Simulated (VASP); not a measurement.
# Cr (Cmcm) in VASP: further runs

Cr is run at these levels: PBEsol; tasks: single point.

Program: VASP 6.6.1. These are calculated values, not measurements. Logs are shortened: lines on timing, memory, paths and dates and some standing lists are left out, and cuts for length are marked.

## Step 1: The cell of the first run

It takes space group Cmcm (No. 63, orthorhombic). Conventional cell: a = 2.294 Å, b = 4.934 Å, c = 4.064 Å, α = 90.00°, β = 90.00°, γ = 90.00°. Within 3.0 Å of Cr (site symmetry m2m) lie 12 Cr at 2.29 to 2.72 Å.

## Step 2: Single point, PBEsol, collinear spin, ferromagnetic start

Contents of INCAR:

```
PREC = Accurate ; ENCUT = 700
EDIFF = 1E-6 ; ISMEAR = -1
SIGMA = 0.05 ; LREAL = False
LASPH = True ; NELM = 200
ALGO = Normal ; ISIF = 2
LWAVE = False ; LCHARG = True
ISPIN = 2 ; MAGMOM = 3 3
LORBIT = 11 ; NUPDOWN = 6.0
LMAXMIX = 4 ; GGA = PS
LELF = True ; LVHAR = True
NBANDS = 25 ; GGA_COMPAT = False
```

Contents of KPOINTS:

```
Automatic mesh
0
Gamma
  11 11 6
```

Contents of POSCAR:

```
Cr
1.0
    1.1470505050     -2.4670251200      0.0000000000
    1.1470505050      2.4670251200      0.0000000000
    0.0000000000      0.0000000000      4.0643107400
Cr
2
Direct
    0.8705325800      0.1294674200      0.7500000000
    0.1294674200      0.8705325800      0.2500000000
```

Potentials or basis: VASP PAW PBE potentials, release 64 (Cr_sv).

Command:

```bash
cat potpaw_PBE.64/Cr_sv/POTCAR > POTCAR
mpirun -np 1 vasp_std > vasp.out
```

OUTCAR:

```text
PREC = Accurate
   ENCUT = 700
   EDIFF = 1E-6
   ISMEAR = -1
   LREAL = False
   LASPH = True
   NELM = 200
   ISIF = 2
   ISPIN = 2
   LORBIT = 11
   NUPDOWN = 6.0
   GGA = PS

 ion  position               nearest neighbor table
   1  0.871  0.129  0.750-   2 2.40   2 2.40   2 2.62   2 2.62   2 2.62   2 2.62
   2  0.129  0.871  0.250-   1 2.40   1 2.40   1 2.62   1 2.62   1 2.62   1 2.62

  LATTYP: Found a base centered orthorhombic cell.
 ALAT       =     2.2941010100
 B/A-ratio  =     2.1507554456
 C/A-ratio  =     1.7716354782

  Lattice vectors:

 A1 = (   1.1470505050,  -2.4670251200,   0.0000000000)
 A2 = (   1.1470505050,   2.4670251200,   0.0000000000)
 A3 = (   0.0000000000,   0.0000000000,   4.0643107400)

Analysis of symmetry for initial positions (statically):
=====================================================================
 Subroutine PRICEL returns:
 Original cell was already a primitive cell.

 Routine SETGRP: Setting up the symmetry group for a
 base centered orthorhombic supercell.

 Subroutine GETGRP returns: Found  8 space group operations
 (whereof  4 operations were pure point group operations)
 out of a pool of  8 trial point group operations.

The static configuration has the point symmetry C_2h.
 The point group associated with its full space group is D_2h.

Analysis of symmetry for dynamics (positions and initial velocities):
=====================================================================
 Subroutine PRICEL returns:
 Original cell was already a primitive cell.

 Routine SETGRP: Setting up the symmetry group for a
 base centered orthorhombic supercell.

 Subroutine GETGRP returns: Found  8 space group operations
 (whereof  4 operations were pure point group operations)
 out of a pool of  8 trial point group operations.

The dynamic configuration has the point symmetry C_2h.
 The point group associated with its full space group is D_2h.

Analysis of structural, dynamic, and magnetic symmetry:
=====================================================================
 Subroutine PRICEL returns:
 Original cell was already a primitive cell.

 Routine SETGRP: Setting up the symmetry group for a
 base centered orthorhombic supercell.

 Subroutine GETGRP returns: Found  8 space group operations
 (whereof  4 operations were pure point group operations)
 out of a pool of  8 trial point group operations.

The overall configuration has the point symmetry C_2h.
 The point group associated with its full space group is D_2h.

 Subroutine INISYM returns: Found  8 space group operations
 (whereof  4 operations are pure point group operations),
 and found     1 'primitive' translations
[... 117 lines left out ...]
  Fermi-wavevector in a.u.,A,eV,Ry     =   1.747980  3.303204 41.571713  3.055435
  Thomas-Fermi vector in A             =   2.819176
   LORBIT       =     11    0 simple, 1 ext, 2 COOP (PROOUT), +10 PAW based schemes
   GGA     = PS    functional components
   LHFCALC =     F    Hartree Fock is set to
   AEXX    =    0.0000 exact exchange contribution
   IVDW    =     0    specifies the selected vdW correction
   LEPSILON=     F    determine dielectric tensor
   LRPA    =     F    only Hartree local field effects (RPA)
 spin polarized calculation
  energy-cutoff  :      700.00
  volume of cell :       23.00
 maximum number of plane-waves:       988
   NGX = 11   NGY = 11   NGZ = 17

 number of electron      27.9999993 magnetization       5.9999998

 Free energy of the ion-electron system (eV)
  ---------------------------------------------------
  ext. energy  EPLUGINS =         0.00000000
  ---------------------------------------------------
  free energy    TOTEN  =       -16.71126064 eV

  energy without entropy =      -16.67853808  energy(sigma->0) =      -16.69489936

 E-fermi :  13.3039     XC(G=0): -13.7481

 val. band max:       15.3999983284   @ k =   0.2727   0.0000   0.3333
 cond. band min:      13.3061148009   @ k =   0.1818   0.1818   0.3333
 fundamental gap:     -2.0938835275
 Fermi energy:        15.4051145512

 spin component 1

 k-point     1 :       0.0000    0.0000    0.0000
  band No.  band energies     occupation
      1     -57.9198      1.00000
      2     -57.6974      1.00000
      3     -29.8137      1.00000
      4     -29.1066      1.00000
      5     -28.8447      1.00000
      6     -28.8074      1.00000
[... 661 lines left out ...]
     24      34.1327      0.00000
     25      37.3479      0.00000

 [... further k-points ...]

 spin component 2

 k-point     1 :       0.0000    0.0000    0.0000
  band No.  band energies     occupation
      1     -55.2310      1.00000
      2     -55.0000      1.00000
      3     -27.2032      1.00000
      4     -26.4108      1.00000
      5     -26.1522      1.00000
      6     -26.1400      1.00000
[... 661 lines left out ...]
     24      35.7442      0.00000
     25      38.8785      0.00000

 [... further k-points ...]

------------------------ aborting loop because EDIFF is reached ----------------------------------------

  FORCE on cell =-STRESS in cart. coord.  units (eV):
  Direction    XX          YY          ZZ          XY          YZ          ZX
  --------------------------------------------------------------------------------------
  -------------------------------------------------------------------------------------
  Total       12.0560614      4.0274347      6.8882601      0.0000000      0.0000000      0.0000000
  in kB      839.7364778    280.5214548    479.7854853      0.0000000      0.0000000      0.0000000
  external PRESSURE =     533.3478059 kB  Pullay stress =       0.0000000 kB

 VOLUME and BASIS-vectors are now :
 -----------------------------------------------------------------------------
  energy-cutoff  :      700.00
  volume of cell :       23.00
      direct lattice vectors                 reciprocal lattice vectors
     1.147050505 -2.467025120  0.000000000     0.435900597 -0.202673250  0.000000000
     1.147050505  2.467025120  0.000000000     0.435900597  0.202673250  0.000000000
     0.000000000  0.000000000  4.064310740     0.000000000  0.000000000  0.246044179

 POSITION                                       TOTAL-FORCE (eV/Angst)
 -----------------------------------------------------------------------------------
      1.14705     -1.82823      3.04823         0.000000      0.670590      0.000000
      1.14705      1.82823      1.01608         0.000000     -0.670590     -0.000000
 -----------------------------------------------------------------------------------
    total drift:                                0.000000     -0.000000      0.000000

  FREE ENERGIE OF THE ION-ELECTRON SYSTEM (eV)
  ---------------------------------------------------
  free  energy   TOTEN  =       -16.7112606388 eV

  energy  without entropy=      -16.6785380814  energy(sigma->0) =      -16.69489936

 total charge

# of ion       s       p       d       tot
------------------------------------------
    1        2.204   6.004   3.733  11.941
    2        2.204   6.004   3.733  11.941
--------------------------------------------------
tot          4.407  12.009   7.465  23.881

 magnetization (x)

# of ion       s       p       d       tot
------------------------------------------
    1        0.014   0.050   2.414   2.478
    2        0.014   0.050   2.414   2.478
--------------------------------------------------
tot          0.028   0.100   4.829   4.957
```

It took 3.4 min on 1 thread of AMD EPYC 7R13 (Zen 3), shared host; peak memory 0.26 GiB.

What came out:

```yaml
Free_energy: -16.7113 eV
Pressure: 53.3 GPa
Largest_force: 0.671 eV/Å
Net_moment: 6.00 μB per cell
Site_moments: Cr +2.48 μB
Valence_electrons_inside_the_program's_atomic_spheres: Cr 11.94
```

Forces on the atoms (eV/Å):
```
Cr   0.000  0.671  0.000
Cr   0.000 -0.671  0.000
```

Caveat: the stress differs along the axes, from 28 to 84 GPa; the PAW data sets were made with another functional, which shifts forces and pressure a little; the total moment is fixed, so each spin has its own Fermi level and the state may be an excited one.

## Step 3: Single point, PBEsol, collinear spin, ferromagnetic start

Contents of INCAR:

```
PREC     = Accurate       # precision mode
ENCUT    = 700            # plane-wave cutoff, eV
EDIFF    = 1E-6           # SCF threshold, eV
ISMEAR   = -1             # smearing method
SIGMA    = 0.05           # smearing width, eV
LREAL    = False          # projectors in reciprocal space
LASPH    = True           # aspherical terms in the spheres
NELM     = 200            # most SCF steps
ALGO     = Normal         # electronic algorithm
ISIF     = 2              # what is computed and relaxed
LWAVE    = False          # write WAVECAR
LCHARG   = True           # write CHGCAR
ISPIN    = 2              # spin polarisation
MAGMOM   = 0.75 0.75      # initial moments
LORBIT   = 11             # projections on sites
NUPDOWN  = 1.5            # fixed moment
LMAXMIX  = 4              # l up to which the mixer works
GGA      = PS             # functional
LELF     = True           # ELF
LVHAR    = True         
NBANDS   = 25             # bands
GGA_COMPAT= False
```

KPOINTS is that of step 2.

POSCAR is that of step 2.

Potentials or basis: VASP PAW PBE potentials, release 64 (Cr_sv).

Command:

```bash
cat potpaw_PBE.64/Cr_sv/POTCAR > POTCAR
mpirun -np 1 vasp_std > vasp.out
```

Wall time 3.4 min (1 thread of AMD EPYC 9R14 (Zen 4), shared host); peak memory 0.26 GiB.

It converged, with:

- Free energy: -19.7869 eV
- Pressure: 0.7 GPa
- Largest force: 0.264 eV/Å
- Net moment: 1.50 μB per cell
- Site moments: Cr +0.64 μB
- Valence electrons inside the program's atomic spheres: Cr 11.84

Forces in eV/Å, atoms in the order of the input:
```
Cr   0.000  0.264  0.000
Cr   0.000 -0.264  0.000
```

Stress tensor (GPa, compression positive):
```
 3.13  0.00  0.00
 0.00 -7.51  0.00
 0.00  0.00  6.52
```

Caveat: the stress differs along the axes, from -8 to 7 GPa; the PAW data sets were made with another functional, which shifts forces and pressure a little; the total moment is fixed, so each spin has its own Fermi level and the state may be an excited one.

## Step 4: Single point, PBEsol, collinear spin, ferromagnetic start (11.96 Å³/atom)

This run uses another cell than the first one, of 11.96 Å³/atom.

Contents of INCAR:

```
SYSTEM = Cr
PREC     = Accurate       ! precision mode
ENCUT    = 520            ! plane-wave cutoff, eV
EDIFF    = 1E-7           ! SCF threshold, eV
ISMEAR   = -1             ! smearing method
SIGMA    = 0.05           ! smearing width, eV
LREAL    = .FALSE.        ! projectors in reciprocal space
LASPH    = .TRUE.         ! aspherical terms in the spheres
NELM     = 150            ! most SCF steps
ALGO     = Fast           ! electronic algorithm
ISIF     = 2              ! what is computed and relaxed
LWAVE    = .FALSE.        ! write WAVECAR
LCHARG   = .FALSE.        ! write CHGCAR
ISPIN    = 2              ! spin polarisation
MAGMOM   = 3 3            ! initial moments
LORBIT   = 11             ! projections on sites
LMAXMIX  = 4              ! l up to which the mixer works
GGA      = PS             ! functional
NBANDS   = 23             ! bands
```

Contents of KPOINTS:

```
regular mesh
0
G
  13 13 7
  0 0 0
```

Contents of POSCAR:

```
Cr
1.0
    1.1621450058     -2.4994896998      0.0000000000
    1.1621450058      2.4994896998      0.0000000000
    0.0000000000      0.0000000000      4.1177946463
Cr
2
Direct
    0.8705325800      0.1294674200      0.7500000000
    0.1294674200      0.8705325800      0.2500000000
```

Potentials or basis: VASP PAW PBE potentials, release 64 (Cr_pv).

Command:

```bash
cat potpaw_PBE.64/Cr_pv/POTCAR > POTCAR
mpirun -np 1 vasp_std > vasp.out
```

Wall time 1.7 min (1 thread of Intel Xeon 6975P-C (Granite Rapids), shared host); peak memory 0.27 GiB.

Results (log left out):

* Free energy: -19.7796 eV
* Pressure: -11.3 GPa
* Largest force: 0.154 eV/Å
* Band gap on the k mesh: zero (filled and empty bands overlap)
* Net moment: 0.00 μB per cell
* Valence electrons inside the program's atomic spheres: Cr 11.02

Forces on the atoms (eV/Å):
```
Cr   0.000  0.154  0.000
Cr   0.000 -0.154  0.000
```

Stress tensor (GPa, compression positive):
```
-12.44   0.00   0.00
  0.00 -13.46   0.00
  0.00   0.00  -7.96
```

Levels at points of the mesh, in eV from the Fermi level:
Spin up:
```csv
k point,band 8,band 9,band 10,band 11,band 12,band 13,band 14,band 15,band 16,band 17
"(0.00, 0.00, 0.00)",-4.15,-2.05,-1.82,-0.80,0.18,0.92,0.97,1.01,1.61,1.76
```
Spin down:
```csv
k point,band 9,band 10,band 11,band 12,band 13,band 14,band 15,band 16
"(0.00, 0.00, 0.00)",-2.05,-1.82,-0.80,0.18,0.92,0.97,1.01,1.61
```

Caveat: the stress differs along the axes, from -13 to -8 GPa; an empty level that is flat over the whole mesh can mark a ghost state of the potentials, or a narrow d or f band; the moments typed at the start vanished in this run; the PAW data sets were made with another functional, which shifts forces and pressure a little.
